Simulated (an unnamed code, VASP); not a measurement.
Two plane-wave programs on SiC

File POSCAR:

```
SiC
1.0
    3.0766210102      0.0000000000      0.0000000000
   -1.5383105051      2.6644319527      0.0000000000
    0.0000000000      0.0000000000     15.0980843200
Si C
6 6
Direct
    0.3333333300      0.6666666700      0.8329861500
    0.6666666700      0.3333333300      0.3329861500
    0.6666666700      0.3333333300      0.6665006000
    0.3333333300      0.6666666700      0.1665006000
    0.0000000000      0.0000000000      0.4997294200
    0.0000000000      0.0000000000      0.9997294200
    0.0000000000      0.0000000000      0.8743664100
    0.0000000000      0.0000000000      0.3743664100
    0.3333333300      0.6666666700      0.7079967800
    0.6666666700      0.3333333300      0.2079967800
    0.6666666700      0.3333333300      0.5415216400
    0.3333333300      0.6666666700      0.0415216400
```

INCAR.step1

```
SYSTEM = SiC
  ALGO = Normal
  EDIFF = 1E-5
  ENCUT = 660
  GGA = PE
  GGA_COMPAT = .FALSE.
  ISMEAR = 0
  LASPH = .TRUE.
  LCHARG = .FALSE.
  LREAL = .FALSE.
  LWAVE = .TRUE.
  NBANDS = 36
  NELM = 120
  PREC = Accurate
  SIGMA = 0.1
```

File INCAR.step2:

```
SYSTEM = SiC
  ALGO = Normal
  EDIFF = 1E-6
  ENCUT = 660
  GGA_COMPAT = .FALSE.
  ISIF = 2
  ISMEAR = 0
  ISTART = 1
  LASPH = .TRUE.
  LCHARG = .FALSE.
  LMIXTAU = .TRUE.
  LREAL = .FALSE.
  LWAVE = .FALSE.
  METAGGA = R2SCAN
  NBANDS = 36
  NELM = 120
  PREC = Accurate
  SIGMA = 0.1
```

File KPOINTS:

```
k-points
0
G
  6 6 2
  0 0 0
```

Input for the unnamed code:

```yaml
crystal:
  lattice:
    - [3.0766210102, 0.0, 0.0]
    - [-1.5383105051, 2.6644319527, 0.0]
    - [0.0, 0.0, 15.09808432]
  atoms:
    - { symbol: Si, position: [0.33333333, 0.66666667, 0.83298615] }
    - { symbol: Si, position: [0.66666667, 0.33333333, 0.33298615] }
    - { symbol: Si, position: [0.66666667, 0.33333333, 0.6665006] }
    - { symbol: Si, position: [0.33333333, 0.66666667, 0.1665006] }
    - { symbol: Si, position: [0.0, 0.0, 0.49972942] }
    - { symbol: Si, position: [0.0, 0.0, 0.99972942] }
    - { symbol: C, position: [0.0, 0.0, 0.87436641] }
    - { symbol: C, position: [0.0, 0.0, 0.37436641] }
    - { symbol: C, position: [0.33333333, 0.66666667, 0.70799678] }
    - { symbol: C, position: [0.66666667, 0.33333333, 0.20799678] }
    - { symbol: C, position: [0.66666667, 0.33333333, 0.54152164] }
    - { symbol: C, position: [0.33333333, 0.66666667, 0.04152164] }
basis:
  ecutwfc: 500
kpoints:
  mp_grid: { grid: [6, 6, 2] }
hamiltonian:
  xc: r2scan
scf:
  occupations: { method: gaussian, width: 0.1 }
  lower_state_search: "off"
output:
  forces: true
  stress: true
  eigenvalues: true
```

Alike in both runs: task single point; functional r2SCAN; k mesh 6 × 6 × 2; occupations gaussian, width 0.1 eV; no spin polarisation.

|  | VASP | unnamed code |
| --- | --- | --- |
| version | VASP 6.6.1 | unnamed code |
| potentials or method | VASP PAW PBE potentials, release 64 (Si, C) | scalar-relativistic, plane waves, PAW |
| plane-wave cutoff (eV) | 660 | 500 |
| valence electrons in the cell | 48 | 48 |

|  | VASP | unnamed code | unnamed code less VASP |
| --- | --- | --- | --- |
| gap on the k mesh at the Fermi level (eV) | 2.40 | 2.39 | -0.012 |
| least direct gap on the mesh (eV) | 3.56 | 3.54 | -0.014 |
| pressure (GPa) | 0.0 | 0.4 | +0.41 |
| traceless stress, the component that is largest in VASP (GPa) | -0.11 | -0.11 | -0.006 |

VASP's potentials were made for PBE, not for r2SCAN.

Run times:

|  | unnamed code | VASP |
| --- | --- | --- |
| wall time | 11 s | not given |
| run on | 1 thread | 1 core |
| processor | Arm Neoverse V2 | virtual AMD Turin |
| launch command | `dft run input.yaml --threads 1 --pin off --max-ram 3072MiB --backend cpu --events-out ev --progress --plain --runs-dir out` | `mpirun -np 1 vasp_std > vasp.out` |

Each run was timed once on a host shared with other jobs, which can slow it. A time includes anything else that the run computed. The unnamed code was a development build.
